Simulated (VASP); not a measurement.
# BP: single point with PBE

System: BP, a slab with vacuum.

```
B P
1.0
     3.09700    0.00000    0.00000
    -1.54850    2.68208    0.00000
     0.00000    0.00000   28.00000
B P
1 1
Cartesian
  0.0000 1.7881 14.2855
  1.5485 0.8940 13.7145
```

* Program: VASP 6.6.1
* Task: single point
* Functional: PBE
* Potentials or basis: VASP PAW PBE potentials, release 64 (B, P)
* Cutoff: 420 eV
* k mesh: 12 × 12 × 1
* Occupations: gaussian, width 0.02 eV
* Spin: no spin polarisation

```
Largest force          : 2.155 eV/Å
Band gap on the k mesh : 1.18 eV (least direct gap 1.31 eV)
```

Forces in eV/Å, atoms in the order of the input:
```
B    0.000  0.000 -2.155
P    0.000  0.000  2.155
```

Levels at points of the mesh, in eV from the valence-band top:
```tsv
k point	band 2	band 3	band 4	band 5	band 6	band 7
(0.00, 0.00, 0.00)	-4.22	0.00	0.00	2.54	4.87	5.12
(0.50, 0.00, 0.00)	-7.76	-2.29	-1.00	1.27	4.00	7.54
```

Wall time 2.5 min on 1 thread of Intel Xeon 8259CL (shared host), peak memory 0.32 GiB.
